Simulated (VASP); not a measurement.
# Si48C47 (a cell with a defect) in VASP: single point with PBEsol

Aim: the single point of Si48C47 (a cell with a defect) with PBEsol.

Everything below comes from runs of VASP 6.6.1. Logs are shortened: lines on timing, memory, paths and dates and some standing lists are left out, and cuts for length are marked.

## 1. The cell of the first run

The cell holds a defect, 95 atoms: a = 9.234 Å, b = 10.663 Å, c = 10.076 Å, α = 90.00°, β = 90.00°, γ = 90.00°.

## 2. Single point, PBEsol

INCAR

```
  ALGO = Normal
  EDIFF = 1E-6
  ENCUT = 520
  GGA = PS
  GGA_COMPAT = False
  ISIF = 2
  ISMEAR = -1
  LASPH = True
  LCHARG = True
  LELF = True
  LREAL = Auto
  LVHAR = True
  LWAVE = False
  NBANDS = 243
  NELM = 120
  PREC = Accurate
  SIGMA = 0.05
```

KPOINTS

```
k-points
0
Gamma
  1 1 1
```

POSCAR

```
Si48C47
1.0
    9.2342040000      0.0000000000      0.0000000000
    0.0000000000     10.6627400000      0.0000000000
    0.0000000000      0.0000000000     10.0759470000
Si C
48 47
Direct
    0.0012590000      0.9982250000      0.5004500000
    0.3381400000      0.0036370000      0.5007940000
    0.1710660000      0.2508390000      0.4999660000
    0.0007300000      0.5000460000      0.4992710000
    0.6684290000      0.9979820000      0.5013490000
    0.5206660000      0.2581850000      0.5084590000
    0.3364310000      0.4991190000      0.4804120000
    0.1662810000      0.7513700000      0.4985130000
    0.8393100000      0.2475410000      0.5006030000
    0.6665640000      0.4806130000      0.5076810000
    0.4991590000      0.7477690000      0.4997480000
    0.8306140000      0.7443390000      0.5006490000
    0.0001700000      0.1668530000      0.2504910000
    0.3341610000      0.1694140000      0.2528830000
    0.1612250000      0.4177090000      0.2464580000
    0.9975260000      0.6673660000      0.2492910000
    0.6663230000      0.1684150000      0.2518630000
    0.4822200000      0.4255450000      0.2549040000
    0.3292460000      0.6699160000      0.2460020000
    0.1658060000      0.9183030000      0.2499040000
    0.8296590000      0.4165610000      0.2504830000
    0.6630820000      0.6654050000      0.2525200000
    0.4995020000      0.9173360000      0.2505590000
    0.8319160000      0.9167710000      0.2512130000
    0.1676350000      0.0830690000      0.7501660000
    0.0018790000      0.3327840000      0.7501240000
    0.5013330000      0.0823630000      0.7530820000
    0.3360470000      0.3326720000      0.7482510000
    0.1695060000      0.5821550000      0.7431620000
    0.9998650000      0.8323200000      0.7495560000
    0.8343850000      0.0824830000      0.7509920000
    0.6693100000      0.3321150000      0.7551130000
    0.5015990000      0.5820780000      0.7480610000
    0.3337750000      0.8332910000      0.7495190000
    0.8347190000      0.5827350000      0.7519240000
    0.6667860000      0.8323940000      0.7504430000
    0.9994920000      0.9998820000      0.0002500000
    0.3330110000      0.0006550000      0.0014620000
    0.1669680000      0.2501670000      0.9995370000
    0.9991330000      0.5004010000      0.9981680000
    0.6664160000      0.0002150000      0.0013690000
    0.4996600000      0.2521750000      0.0031300000
    0.3303040000      0.5013750000      0.9953760000
    0.1653250000      0.7501920000      0.9974380000
    0.8340610000      0.2497220000      0.0015980000
    0.6637110000      0.4995250000      0.0026070000
    0.4991380000      0.7500820000      0.9993360000
    0.8317390000      0.7499430000      0.0010920000
    0.9986630000      0.0004330000      0.1878390000
    0.3328870000      0.0018970000      0.1892360000
    0.1664120000      0.2504280000      0.1870180000
    0.9952380000      0.5010480000      0.1855170000
    0.6658030000      0.0014090000      0.1885470000
    0.4985990000      0.2548960000      0.1930570000
    0.3231220000      0.5048720000      0.1793690000
    0.1630130000      0.7521660000      0.1852540000
    0.8332280000      0.2502300000      0.1884370000
    0.6598910000      0.4994220000      0.1923510000
    0.4984710000      0.7507680000      0.1867640000
    0.8298970000      0.7501500000      0.1888550000
    0.0008610000      0.9991440000      0.6877610000
    0.3348910000      0.0003230000      0.6881110000
    0.1685140000      0.2498320000      0.6872440000
    0.0011080000      0.4991190000      0.6863470000
    0.6674850000      0.9990500000      0.6888490000
    0.5037850000      0.2481240000      0.6935060000
    0.3396850000      0.4968710000      0.6758600000
    0.1673610000      0.7500240000      0.6854860000
    0.8352060000      0.2491560000      0.6884860000
    0.6697500000      0.4981190000      0.6928130000
    0.4999510000      0.7491440000      0.6871320000
    0.8330450000      0.7483360000      0.6878220000
    0.0052190000      0.1647410000      0.4385250000
    0.3439120000      0.1752340000      0.4407010000
    0.1652800000      0.4163240000      0.4343850000
    0.9996680000      0.6663240000      0.4373820000
    0.6738590000      0.1635470000      0.4390320000
    0.3315320000      0.6690830000      0.4337920000
    0.1696820000      0.9189980000      0.4379640000
    0.8376910000      0.4133640000      0.4377120000
    0.6611690000      0.6555580000      0.4404360000
    0.5018330000      0.9156350000      0.4386400000
    0.8335840000      0.9128020000      0.4393110000
    0.1664550000      0.0833230000      0.9382660000
    0.0000870000      0.3333030000      0.9380370000
    0.4998570000      0.0841410000      0.9414580000
    0.3333760000      0.3341290000      0.9368220000
    0.1653690000      0.5838630000      0.9316090000
    0.9983550000      0.8332730000      0.9375750000
    0.8331270000      0.0833350000      0.9388290000
    0.6674840000      0.3330640000      0.9420170000
    0.4986420000      0.5832230000      0.9365780000
    0.3326450000      0.8340820000      0.9378230000
    0.8316310000      0.5832210000      0.9400820000
    0.6658440000      0.8335240000      0.9383290000
```

Potentials or basis: VASP PAW PBE potentials, release 64 (Si, C).

Command:

```console
$ cat potpaw_PBE.64/Si/POTCAR potpaw_PBE.64/C/POTCAR > POTCAR
$ mpirun -np 1 vasp_gam > vasp.out
```

OUTCAR:

```text
EDIFF = 1E-6
   ENCUT = 520
   GGA = PS
   ISIF = 2
   ISMEAR = -1
   LASPH = True
   LREAL = Auto
   NELM = 120
   PREC = Accurate

 ion  position               nearest neighbor table
   1  0.001  0.998  0.500-  79 1.88  73 1.88  61 1.89  83 1.90   8 3.04   9 3.05  20 3.07  30 3.07
                             5 3.07  24 3.08  25 3.08  31 3.09  13 3.09   2 3.11   3 3.12  12 3.13
   2  0.338  0.004  0.501-  82 1.89  62 1.89  79 1.91  74 1.93   5 3.05   3 3.05  14 3.06  23 3.07
                            27 3.07  25 3.08  34 3.10  11 3.11   1 3.11  20 3.12   8 3.12
   3  0.171  0.251  0.500-  75 1.88  74 1.89  63 1.89  73 1.89  14 3.04   2 3.05  28 3.06   7 3.06
                             9 3.06   4 3.09  25 3.09  26 3.09  13 3.10  15 3.11   1 3.12
   4  0.001  0.500  0.499-  80 1.87  76 1.88  75 1.88  64 1.88  29 3.04  12 3.04  15 3.08   9 3.08
                             8 3.09  16 3.09   3 3.09  26 3.09  21 3.09  10 3.09  35 3.10   7 3.11
   5  0.668  0.998  0.501-  77 1.87  82 1.88  83 1.88  65 1.89   2 3.05  24 3.06  36 3.07   1 3.07
                            31 3.08  12 3.09  23 3.09  11 3.09   6 3.09   9 3.09  17 3.10  27 3.10
   6  0.521  0.258  0.508-  77 1.87  66 1.87  74 1.98  10 2.73   9 2.95  32 2.95  28 3.06  17 3.07
                             5 3.09   7 3.09  27 3.10  18 3.14
   7  0.336  0.499  0.480-  75 1.87  78 1.87  67 1.97  18 2.76  19 2.98  15 2.99  11 3.05   3 3.06
                            10 3.07   6 3.09   4 3.11   8 3.12
   8  0.166  0.751  0.499-  78 1.88  68 1.88  79 1.89  76 1.89   1 3.04  29 3.05  20 3.07  11 3.07
                            19 3.08  30 3.08   4 3.09  16 3.09  34 3.09  12 3.10   7 3.12   2 3.12
   9  0.839  0.248  0.501-  73 1.88  77 1.88  80 1.88  69 1.89   6 2.95  10 2.95  13 3.05   1 3.05
                             3 3.06  26 3.07  31 3.08   4 3.08  17 3.09   5 3.09  21 3.10  32 3.14
  10  0.667  0.481  0.508-  80 1.87  70 1.87  81 1.99   6 2.73  32 2.95   9 2.95  33 3.06   7 3.07
                            21 3.07   4 3.09  35 3.11  18 3.12
  11  0.499  0.748  0.500-  78 1.88  81 1.89  71 1.89  82 1.89  22 3.04   7 3.05  12 3.06  33 3.06
                             8 3.07  34 3.08   5 3.09  23 3.09  36 3.10   2 3.11  19 3.11
  12  0.831  0.744  0.501-  76 1.88  72 1.89  83 1.90  81 1.93   4 3.04  22 3.06  11 3.06  35 3.06
                            16 3.08  36 3.08   5 3.09  30 3.10   8 3.10  24 3.11   1 3.13
  13  0.000  0.167  0.250-  49 1.88  57 1.89  51 1.89  73 1.90   9 3.05  20 3.06  15 3.06  45 3.07
                            17 3.08  14 3.08  24 3.09  37 3.09  39 3.09  21 3.09   1 3.09   3 3.10
  14  0.334  0.169  0.253-  54 1.87  51 1.89  74 1.90  50 1.90   3 3.04  18 3.05   2 3.06  17 3.07
                            42 3.07  13 3.08  23 3.09  15 3.09  20 3.10  39 3.11  38 3.11
  15  0.161  0.418  0.246-  52 1.88  51 1.88  55 1.89  75 1.89  18 2.97   7 2.99  40 3.05  13 3.06
                            16 3.06  21 3.06  39 3.06   4 3.08  14 3.09  43 3.10  19 3.10   3 3.11
  16  0.998  0.667  0.249-  60 1.88  52 1.89  56 1.89  76 1.90  15 3.06  48 3.06  19 3.06  24 3.07
                            12 3.08   4 3.09   8 3.09  22 3.09  21 3.09  40 3.09  20 3.09  44 3.10
  17  0.666  0.168  0.252-  57 1.88  77 1.89  53 1.89  54 1.90  21 3.05  14 3.07   6 3.07  42 3.07
                            13 3.08  45 3.08  24 3.09  23 3.09   9 3.09  41 3.10   5 3.10
  18  0.482  0.426  0.255-  55 1.86  58 1.93  54 1.93   7 2.76  19 2.97  15 2.97  14 3.05  22 3.05
                            43 3.08  10 3.12   6 3.14  42 3.14  46 3.15
  19  0.329  0.670  0.246-  56 1.87  59 1.88  55 1.88  78 1.89  18 2.97   7 2.98  20 3.05  44 3.05
                            47 3.06  16 3.06  23 3.07   8 3.08  22 3.08  43 3.10  15 3.10  11 3.11
  20  0.166  0.918  0.250-  49 1.88  50 1.88  56 1.89  79 1.90  19 3.05  13 3.06   1 3.07  38 3.07
                            37 3.07   8 3.07  23 3.08  24 3.08  16 3.09  14 3.10  44 3.11   2 3.12
  21  0.830  0.417  0.250-  57 1.88  80 1.89  52 1.89  58 1.89  17 3.05  46 3.06  15 3.06  22 3.07
                            10 3.07  45 3.07  16 3.09  13 3.09   4 3.09   9 3.10  40 3.12
  22  0.663  0.665  0.253-  58 1.87  59 1.89  81 1.90  60 1.90  11 3.04  18 3.05  12 3.06  21 3.07
                            46 3.08  23 3.08  19 3.08  16 3.09  24 3.10  47 3.10  48 3.11
  23  0.500  0.917  0.251-  53 1.88  50 1.89  59 1.89  82 1.90  24 3.07   2 3.07  19 3.07  38 3.07
                            41 3.08  20 3.08  22 3.08  17 3.09  14 3.09   5 3.09  11 3.09  47 3.10
  24  0.832  0.917  0.251-  60 1.88  53 1.89  49 1.89  83 1.90   5 3.06  16 3.07  23 3.07  41 3.08
                             1 3.08  20 3.08  48 3.08  13 3.09  17 3.09  37 3.09  22 3.10  12 3.11
  25  0.168  0.083  0.750-  62 1.89  63 1.89  61 1.89  84 1.90  26 3.07  34 3.07  31 3.08  39 3.08
                            27 3.08  28 3.08   1 3.08   2 3.08  38 3.08  37 3.09  30 3.09   3 3.09
  26  0.002  0.333  0.750-  69 1.88  63 1.88  64 1.89  85 1.89   9 3.07  39 3.07  25 3.07  32 3.07
[... 385 lines left out ...]
   NELECT =     380.0000    total number of electrons
   NUPDOWN=      -1.0000    fix difference up-down
   EMIN   =  10.00;   EMAX   =-10.00  energy-range for DOS
   EFERMI =   0.00;   METHOD = LEGACY
   ISMEAR =    -1;   SIGMA  =   0.05  broadening in eV -4-tet -1-fermi 0-gaus
   EFERMI_NEDOS =   21; number of points for ismear=-14 and -15
   IALGO  =     38    algorithm
   IMIX   =      4    mixing-type and parameters
     AMIX     =   0.40;   BMIX     =  1.00
     AMIX_MAG =   1.60;   BMIX_MAG =  1.00
  volume/ion in A,a.u.               =      10.44        70.47
  Fermi-wavevector in a.u.,A,eV,Ry     =   1.188916  2.246726 19.232137  1.413522
  Thomas-Fermi vector in A             =   2.325035
   LORBIT       =      0    0 simple, 1 ext, 2 COOP (PROOUT), +10 PAW based schemes
   GGA     = PS    functional components
   LHFCALC =     F    Hartree Fock is set to
   AEXX    =    0.0000 exact exchange contribution
   IVDW    =     0    specifies the selected vdW correction
   LEPSILON=     F    determine dielectric tensor
   LRPA    =     F    only Hartree local field effects (RPA)
 non-spin polarized calculation
  energy-cutoff  :      520.00
  volume of cell :      992.10
 maximum number of plane-waves:     13365
 NGX is ok and might be reduce to    70

 number of electron     380.0000010 magnetization

 Free energy of the ion-electron system (eV)
  ---------------------------------------------------
  ext. energy  EPLUGINS =         0.00000000
  ---------------------------------------------------
  free energy    TOTEN  =      -746.20420290 eV

  energy without entropy =     -746.20409768  energy(sigma->0) =     -746.20415029

 E-fermi :   9.6434     XC(G=0): -11.4724

 val. band max:        9.1455878289   @ k =   0.0000   0.0000   0.0000
 cond. band min:      10.1443585854   @ k =   0.0000   0.0000   0.0000
 fundamental gap:      0.9987707564
 Fermi energy:         9.6433760194

 k-point     1 :       0.0000    0.0000    0.0000
  band No.  band energies     occupation
      1      -7.3857      2.00000
      2      -6.3376      2.00000
      3      -6.3141      2.00000
      4      -6.2221      2.00000
      5      -6.1718      2.00000
      6      -5.9904      2.00000
[... 194 lines left out ...]
    201      11.4727      0.00000
    202      11.5159      0.00000
 [bands above 202 left out]

------------------------ aborting loop because EDIFF is reached ----------------------------------------

  FORCE on cell =-STRESS in cart. coord.  units (eV):
  Direction    XX          YY          ZZ          XY          YZ          ZX
  --------------------------------------------------------------------------------------
  -------------------------------------------------------------------------------------
  Total       10.1036147    -12.7904736      0.3581454     -7.3139610     -5.5067861      8.4712738
  in kB       16.3167327    -20.6558489      0.5783834    -11.8116090     -8.8931298     13.6806000
  external PRESSURE =      -1.2535776 kB  Pullay stress =       0.0000000 kB

 VOLUME and BASIS-vectors are now :
 -----------------------------------------------------------------------------
  energy-cutoff  :      520.00
  volume of cell :      992.10
      direct lattice vectors                 reciprocal lattice vectors
     9.234204000  0.000000000  0.000000000     0.108293037  0.000000000  0.000000000
     0.000000000 10.662740000  0.000000000     0.000000000  0.093784524  0.000000000
     0.000000000  0.000000000 10.075947000     0.000000000  0.000000000  0.099246254

 POSITION                                       TOTAL-FORCE (eV/Angst)
 -----------------------------------------------------------------------------------
      0.01163     10.64381      5.04251         0.020977     -0.081930      0.106999
      3.12245      0.03878      5.04597        -0.009324     -0.057296      0.061126
      1.57966      2.67463      5.03763         0.085284     -0.146254      0.138897
      0.00674      5.33186      5.03063         0.018710      0.220759      0.278067
      6.17241     10.64122      5.05157        -0.031373     -0.093672      0.089551
      4.80794      2.75296      5.12321        -0.315139     -0.126534      0.261266
[... 87 lines left out ...]
      7.67945      6.21873      9.47222         0.054244     -0.130006      0.038557
      6.14854      8.88765      9.45455        -0.003272     -0.096513      0.092184
 -----------------------------------------------------------------------------------
    total drift:                               -0.046958     -0.011060     -0.048046

  FREE ENERGIE OF THE ION-ELECTRON SYSTEM (eV)
  ---------------------------------------------------
  free  energy   TOTEN  =      -746.2042029007 eV

  energy  without entropy=     -746.2040976836  energy(sigma->0) =     -746.20415029
```

It took 5.2 min on 1 thread of Oxide Virtual Turin-like, shared host; peak memory 0.82 GiB.

What came out:

```yaml
Free_energy: -746.2042 eV
Pressure: -0.1 GPa
Largest_force: 0.428 eV/Å
Band_gap_on_the_k_mesh: 1.00 eV
```

Forces in eV/Å, atoms in the order of the input:
```
Si   0.021 -0.082  0.107
Si  -0.009 -0.057  0.061
Si   0.085 -0.146  0.139
Si   0.019  0.221  0.278
Si  -0.031 -0.094  0.090
Si  -0.315 -0.127  0.261
Si   0.187  0.023  0.283
Si   0.019 -0.053  0.137
Si  -0.022 -0.204  0.143
Si  -0.150  0.249  0.191
Si   0.039 -0.079  0.090
Si  -0.067 -0.082  0.130
Si   0.022  0.023 -0.154
Si   0.033  0.034 -0.096
Si   0.023  0.044 -0.287
Si  -0.004  0.051 -0.156
Si  -0.012  0.029 -0.125
Si   0.313  0.027 -0.165
Si   0.015  0.019 -0.140
Si   0.028  0.053 -0.130
Si  -0.052  0.051 -0.220
Si  -0.007  0.002 -0.124
Si  -0.006  0.036 -0.122
Si   0.010  0.048 -0.134
Si  -0.013 -0.056 -0.116
Si  -0.008 -0.066 -0.081
Si  -0.013  0.004 -0.082
Si   0.059 -0.057 -0.141
Si  -0.001 -0.028 -0.117
Si  -0.023 -0.059 -0.089
Si  -0.008 -0.061 -0.102
Si  -0.051 -0.060 -0.145
Si   0.009 -0.032 -0.105
Si   0.012 -0.039 -0.104
Si   0.000  0.003 -0.053
Si  -0.011 -0.046 -0.111
Si   0.003  0.050  0.045
Si   0.036  0.059  0.057
Si   0.009  0.054  0.034
Si  -0.033  0.098 -0.008
Si  -0.033  0.068  0.031
Si   0.016  0.044 -0.001
Si   0.001  0.088  0.097
Si   0.006  0.074  0.065
Si  -0.015  0.065  0.030
Si   0.012  0.090  0.062
Si   0.005  0.057  0.044
Si   0.017  0.057  0.038
C   -0.021 -0.034 -0.017
C   -0.032 -0.042 -0.029
C   -0.034 -0.041  0.009
C   -0.040 -0.038  0.029
C   -0.017 -0.022 -0.010
C   -0.032  0.008 -0.011
C   -0.112  0.035 -0.040
C   -0.010 -0.044 -0.015
C   -0.005 -0.033  0.003
C   -0.053 -0.018 -0.127
C   -0.019 -0.045 -0.022
C    0.031 -0.046 -0.016
C    0.011  0.067 -0.040
C    0.000  0.053 -0.043
C   -0.023  0.073 -0.053
C    0.031  0.038 -0.091
C    0.016  0.034 -0.047
C   -0.003 -0.052  0.058
C    0.000  0.051 -0.025
C    0.023  0.020 -0.036
C    0.020  0.063 -0.061
C    0.020  0.017 -0.069
C    0.010  0.041 -0.024
C    0.037  0.042 -0.051
C    0.007  0.065  0.065
C    0.030  0.094  0.029
C    0.094 -0.190  0.083
C   -0.039  0.112  0.044
C    0.090  0.186  0.000
C    0.012  0.045  0.032
C    0.052  0.160  0.045
C   -0.159  0.057 -0.188
C    0.023  0.080  0.095
C    0.023  0.109  0.073
C   -0.104  0.124  0.054
C   -0.001 -0.091  0.088
C    0.016 -0.086  0.074
C    0.010 -0.141  0.084
C   -0.003 -0.068  0.104
C    0.032 -0.166  0.140
C   -0.012 -0.071  0.083
C   -0.002 -0.090  0.087
C    0.003 -0.091  0.114
C   -0.022 -0.131  0.094
C   -0.017 -0.097  0.092
C    0.054 -0.130  0.039
C   -0.003 -0.097  0.092
```

Caveat: the k points lie up to 0.68 Å⁻¹ apart; the PAW data sets were made with another functional, which shifts forces and pressure a little.
